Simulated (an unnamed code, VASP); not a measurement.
# One calculation of NiO2, two programs

```
Ni O
1.0
     2.40443   -1.38828   -0.00131
     2.40443    1.38828   -0.00131
    -1.58800    0.00000    4.61337
Ni O
1 2
Cartesian
  0.0000 0.0000 0.0000
  3.2064 0.0000 0.9372
  0.0145 0.0000 3.6735
```

Alike in both runs: functional r2SCAN; k mesh 12 × 12 × 6; occupations gaussian, width 0.02 eV; no spin polarisation.

The unnamed code relaxed the structure, and its values are those at the end. VASP's run is a single point on that final structure, the one shown.

|  | VASP | unnamed code |
| --- | --- | --- |
| version | VASP 6.6.1 | unnamed code |
| potentials or method | VASP PAW PBE potentials, release 64 (Ni, O), cutoff 520 eV | scalar-relativistic, plane waves, PAW |
| valence electrons in the cell | 22 | 30 |

|  | VASP | unnamed code | unnamed code less VASP |
| --- | --- | --- | --- |
| gap on the k mesh at the Fermi level (eV) | 1.42 | 1.48 | +0.068 |
| least direct gap on the mesh (eV) | 1.61 | 1.69 | +0.077 |
| pressure (GPa) | 1.6 | 0.0 | -1.56 |
| rms of the force components (eV/Å) | 0.064 | 0.001 | -0.0634 |

VASP's potentials were made for PBE, not for r2SCAN. VASP's potentials hold 22 valence electrons a cell and the unnamed code's 30, so a difference there can come from the potentials and not from the codes.
